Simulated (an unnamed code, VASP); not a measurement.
TiO2 in VASP and in the unnamed code

File POSCAR:

```
TiO2
1.0
    5.5619878339      0.0000000000      0.0000000000
   -2.7809939170      4.8168227597      0.0000000000
    0.0000000000      0.0000000000      6.0602250626
Ti O
3 6
Direct
    0.4661652025      0.0000000000      0.3333333333
    0.0000000000      0.4661652025      0.6666666667
    0.5338347975      0.5338347975      0.0000000000
    0.4189423308      0.2717377456      0.2136010424
    0.7282622544      0.1472045851      0.5469343757
    0.8527954149      0.5810576692      0.8802677091
    0.2717377456      0.4189423308      0.7863989576
    0.1472045851      0.7282622544      0.4530656243
    0.5810576692      0.8527954149      0.1197322909
```

INCAR.step1

```
SYSTEM = TiO2
PREC = Accurate ; ENCUT = 520
ISMEAR = 0 ; SIGMA = 0.05
LREAL = .False. ; LASPH = .True.
NELM = 100 ; NBANDS = 46
GGA = PE ; ALGO = Normal
EDIFF = 1E-4 ; LWAVE = .True.
LCHARG = .False.
```

File INCAR.step2:

```
SYSTEM = TiO2
PREC = Accurate ; ENCUT = 520
EDIFF = 1E-7 ; ISMEAR = 0
SIGMA = 0.05 ; LREAL = .False.
LASPH = .True. ; NELM = 100
ALGO = Normal ; ISIF = 2
LWAVE = .False. ; LCHARG = .False.
METAGGA = R2SCAN ; LMIXTAU = .True.
NBANDS = 46 ; ISTART = 1
```

File KPOINTS:

```
Automatic mesh
0
Gamma
  6 6 4
  0 0 0
```

Input for the unnamed code:

```yaml
crystal:
  lattice:
    - [5.5619878339, 0.0, 0.0]
    - [-2.780993917, 4.8168227597, 0.0]
    - [0.0, 0.0, 6.0602250626]
  atoms:
    - { symbol: Ti, position: [0.4661652025, 0.0, 0.3333333333] }
    - { symbol: Ti, position: [0.0, 0.4661652025, 0.6666666667] }
    - { symbol: Ti, position: [0.5338347975, 0.5338347975, 0.0] }
    - { symbol: O, position: [0.4189423308, 0.2717377456, 0.2136010424] }
    - { symbol: O, position: [0.7282622544, 0.1472045851, 0.5469343757] }
    - { symbol: O, position: [0.8527954149, 0.5810576692, 0.8802677091] }
    - { symbol: O, position: [0.2717377456, 0.4189423308, 0.7863989576] }
    - { symbol: O, position: [0.1472045851, 0.7282622544, 0.4530656243] }
    - { symbol: O, position: [0.5810576692, 0.8527954149, 0.1197322909] }
basis:
  ecutwfc: 500
kpoints:
  mp_grid: { grid: [6, 6, 4] }
hamiltonian:
  xc: r2scan
scf:
  occupations: { method: gaussian, width: 0.05 }
output:
  forces: true
  stress: true
  eigenvalues: true
```

Alike in both runs: task single point; functional r2SCAN; k mesh 6 × 6 × 4; occupations gaussian, width 0.05 eV; no spin polarisation.

```csv
,VASP,unnamed code
version,VASP 6.6.1,unnamed code
potentials or method,"VASP PAW PBE potentials, release 64 (Ti_sv, O)","scalar-relativistic, plane waves, PAW"
plane-wave cutoff (eV),520,500
valence electrons in the cell,72,72
```

|  | VASP | unnamed code | unnamed code less VASP |
| --- | --- | --- | --- |
| gap on the k mesh at the Fermi level (eV) | 4.05 | 4.05 | +0.003 |
| least direct gap on the mesh (eV) | 4.05 | 4.05 | +0.003 |
| pressure (GPa) | 0.7 | 0.0 | -0.74 |
| rms of the force components (eV/Å) | 0.032 | 0.002 | -0.0297 |

VASP's potentials were made for PBE, not for r2SCAN. Atom by atom the forces differ by 0.030 eV/Å (rms over components).

Time and hardware:

- unnamed code: 4.6 s of wall time on 2 threads of an AMD EPYC 9R45 (Zen 5), started by `dft run input.yaml --threads 2 --pin off --max-ram 5120MiB --backend cpu --events-out ev --progress --plain --runs-dir out`.

Each time is that of a single run on a shared host, so it is rough. A run may also have computed things that aren't shown. The unnamed code was a development build.
